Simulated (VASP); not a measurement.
Write the native input for VASP 6.6.1 that does the following.

```yaml
Task: single point
Functional: LDA
Potentials_or_basis: VASP PAW LDA potentials, release 64 (Ni)
Cutoff: 600 eV
k_mesh: 16 × 16 × 16
Occupations: methfessel-paxton, width 0.6 eV
Spin: no spin polarisation
Dipole_correction: no
Further_INCAR_settings: ALGO = Normal; EDIFF = 1e-06; NBANDS = 11
```

The structure of Ni lies in POSCAR:

```
Ni
1.0
    0.0000000000      1.7104399105      1.7104399105
    1.7104399105      0.0000000000      1.7104399105
    1.7104399105      1.7104399105      0.0000000000
Ni
1
Direct
    0.0000000000      0.0000000000      0.0000000000
```

One way to write it, as run:

INCAR

```
PREC     = Accurate       # precision mode
ENCUT    = 600            # plane-wave cutoff, eV
EDIFF    = 1E-6           # SCF threshold, eV
ISMEAR   = 1              # smearing method
SIGMA    = 0.6            # smearing width, eV
LREAL    = False          # projectors in reciprocal space
LASPH    = True           # aspherical terms in the spheres
NELM     = 120            # most SCF steps
ALGO     = Normal         # electronic algorithm
ISIF     = 2              # what is computed and relaxed
LWAVE    = False          # write WAVECAR
LCHARG   = True           # write CHGCAR
GGA      = CA             # functional
LELF     = True           # ELF
LVHAR    = True         
NBANDS   = 11             # bands
GGA_COMPAT= False
```

KPOINTS

```
Automatic mesh
0
Gamma
  16 16 16
```

Potentials or basis: VASP PAW LDA potentials, release 64 (Ni).

The run is started by

```bash
$ cat potpaw_LDA.64/Ni/POTCAR > POTCAR
$ mpirun -np 1 vasp_std > vasp.out
```

Results of the run:

* Pressure: -0.5 GPa
* Band gap on the k mesh: zero (band 5 reaches 10.32 eV, above the bottom of band 6 at 9.23 eV)

Caveat: the run has no spin polarisation.

Wall time 15 s on 1 thread of Intel Xeon 6975P-C, on a shared host, peak memory 0.13 GiB.
